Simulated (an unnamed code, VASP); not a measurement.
# GaSb: VASP beside the unnamed code

INCAR

```
SYSTEM = GaSb
PREC = Accurate
ENCUT = 500
EDIFF = 1E-6
ISMEAR = 0
SIGMA = 0.01
LREAL = .FALSE.
LASPH = .TRUE.
NELM = 120
ALGO = Normal
ISIF = 2
LWAVE = .FALSE.
LCHARG = .FALSE.
GGA = PS
NBANDS = 16
GGA_COMPAT = .FALSE.
```

KPOINTS

```
Automatic mesh
0
G
  12 12 12
  0 0 0
```

File POSCAR:

```
GaSb
1.0
    0.0481703137      3.0926986920      3.0926986920
    3.0926986920      0.0481703137      3.0926986920
    3.0926986920      3.0926986920      0.0481703137
Ga Sb
1 1
Direct
    0.0010778669      0.0010778669      0.0010778669
    0.2489221331      0.2489221331      0.2489221331
```

Input for the unnamed code:

```yaml
crystal:
  lattice:
    - [0.0481703137, 3.092698692, 3.092698692]
    - [3.092698692, 0.0481703137, 3.092698692]
    - [3.092698692, 3.092698692, 0.0481703137]
  atoms:
    - { symbol: Ga, position: [0.0010778669, 0.0010778669, 0.0010778669] }
    - { symbol: Sb, position: [0.2489221331, 0.2489221331, 0.2489221331] }
basis:
  ecutwfc: 420
kpoints:
  mp_grid: { grid: [12, 12, 12] }
  band_path:
    path:
      - [0.0, 0.0, 0.0]
      - [0.0, 0.0, 0.0]
      - [0.4231802826, 0.4231802826, 0.0]
      - [0.0, 0.4231802826, 0.4231802826]
      - [0.5, 0.5, 0.5]
      - [0.0, 0.0, 0.5]
      - [0.006873492, 0.006873492, 0.006873492]
      - [-0.006873492, -0.006873492, -0.006873492]
      - [0.006873492, 0.006873492, 0.006873492]
      - [-0.006873492, -0.006873492, -0.006873492]
    npoints: 1
hamiltonian:
  xc: pbesol
  pseudopotentials: { kind: paw }
scf:
  occupations: { method: gaussian, width: 0.01 }
  n_extra_bands: 5
output:
  forces: true
  stress: true
  eigenvalues: true
```

Alike in both runs: task single point; functional PBEsol; k mesh 12 × 12 × 12; occupations gaussian, width 0.01 eV; no spin polarisation.

|  | VASP | unnamed code |
| --- | --- | --- |
| version | VASP 6.6.1 | unnamed code |
| potentials or method | VASP PAW PBE potentials, release 64 (Ga_d, Sb), cutoff 500 eV | scalar-relativistic, plane waves, PAW |
| valence electrons in the cell | 18 | 28 |

|  | VASP | unnamed code | unnamed code less VASP |
| --- | --- | --- | --- |
| gap on the k mesh at the Fermi level (eV) | none | none | - |
| pressure (GPa) | -0.5 | -0.6 | -0.09 |
| traceless stress, the component that is largest in VASP (GPa) | -0.62 | -0.62 | +0.001 |

VASP's potentials were made for PBE, not for PBEsol. A gap of «none» marks a metal or a gap that the smearing closes. VASP's potentials hold 18 valence electrons a cell and the unnamed code's 28, so a difference there can come from the potentials and not from the codes.

Spin-orbit coupling is off throughout.

Run times:

|  | VASP | unnamed code |
| --- | --- | --- |
| wall time | not given | 6.9 s |
| run on | 1 core | 4 threads |
| processor | Intel Xeon 6975P-C | Intel Xeon Platinum 8259CL (Skylake/Cascade Lake) |
| launch command | `mpirun -np 1 vasp_std > vasp.out` | `dft run input.yaml --threads 4 --pin off --max-ram 8192MiB --backend cpu --events-out ev --progress --plain --runs-dir out` |

Each time is that of a single run on a shared host, so it is rough. A run may also have computed things that aren't shown. The unnamed code was a development build. These times show the scale of the cost.
